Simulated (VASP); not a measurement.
# BN: single point with PBE

BN:

```xyz
2
Lattice="0.0000 1.7458 1.7458 1.7458 0.0000 1.7458 1.7458 1.7458 0.0000" Properties=species:S:1:pos:R:3 pbc="T T T"
B     0.0000    0.0000    0.0000
N     1.7458    1.7458    1.7458
```

```yaml
Program: VASP 6.6.1
Task: single point
Functional: PBE
Potentials_or_basis: VASP PAW PBE potentials, release 64 (B, N)
Cutoff: 600 eV
k_mesh: 20 × 20 × 20
Occupations: gaussian, width 0.01 eV
Spin: no spin polarisation
Dipole_correction: no
Further_INCAR_settings: ALGO = Normal; EDIFF = 1e-06; NBANDS = 11
```

```yaml
Pressure: 3.6 GPa
Band_gap_on_the_k_mesh: 1.22 eV, indirect (least direct gap 5.85 eV)
```

Levels at points of the mesh, in eV from the valence-band top:
```tsv
k point	band 1	band 2	band 3	band 4	band 5	band 6	band 7	band 8
(0.00, 0.00, 0.00)	-22.54	-0.91	-0.91	-0.91	9.20	12.06	12.06	12.06
(0.50, 0.00, 0.00)	-17.34	-12.62	-0.67	-0.67	5.19	5.19	7.24	13.70
(0.50, 0.50, 0.00)	-14.51	-11.93	-5.67	-5.67	1.22	8.80	14.63	14.63
```

Wall time 14 s on 1 thread of Intel(R) Xeon(R) Platinum 8559C (Emerald Rapids), on a shared host, peak memory 0.15 GiB.

A k mesh can miss the band edges.
